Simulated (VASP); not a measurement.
Cs5I2, 7 atoms in the cell. Symmetry: P6/mmm, No. 191, hexagonal system. Conventional cell: a = 6.067 Å, b = 6.067 Å, c = 11.438 Å, α = 90.00°, β = 90.00°, γ = 120.00°. Cs (site symmetry 3m) has 4 Cs at 3.45 to 3.50 Å and 1 I at 3.99 Å within 4.5 Å. Within 4.6 Å of Cs (site symmetry 6/mmm) lie 6 I at 3.50 Å. I (site symmetry -6m2) has 3 I at 3.50 Å and 5 Cs at 3.50 to 3.99 Å within 4.6 Å. The cell was generated, and may not be a known phase.

- Program: VASP 6.6.1
- Task: single point
- Functional: PBE
- Potentials or basis: VASP PAW PBE potentials, release 64 (Cs_sv, I)
- Cutoff: 520 eV
- k mesh: 3 × 3 × 2
- Occupations: gaussian, width 0.1 eV
- Spin: no spin polarisation
- Dipole correction: no
- Further INCAR settings: ALGO = Normal; EDIFF = 1e-06; NBANDS = 38

Potentials or basis: VASP PAW PBE potentials, release 64 (Cs_sv, I).

Run with:

```sh
$ cat potpaw_PBE.64/Cs_sv/POTCAR potpaw_PBE.64/I/POTCAR > POTCAR
$ mpirun -np 1 vasp_std > vasp.out
```

Hardware: 1 thread of AMD EPYC 9R45 96-Core Processor (Zen 5), with other jobs on the host.

Problem. How long does it take, and how much memory?

Solution. It took 58 s on 1 thread of AMD EPYC 9R45 96-Core Processor (Zen 5), with other jobs on the host, peak memory 0.45 GiB. Counts: scf iterations 15, k points 6.
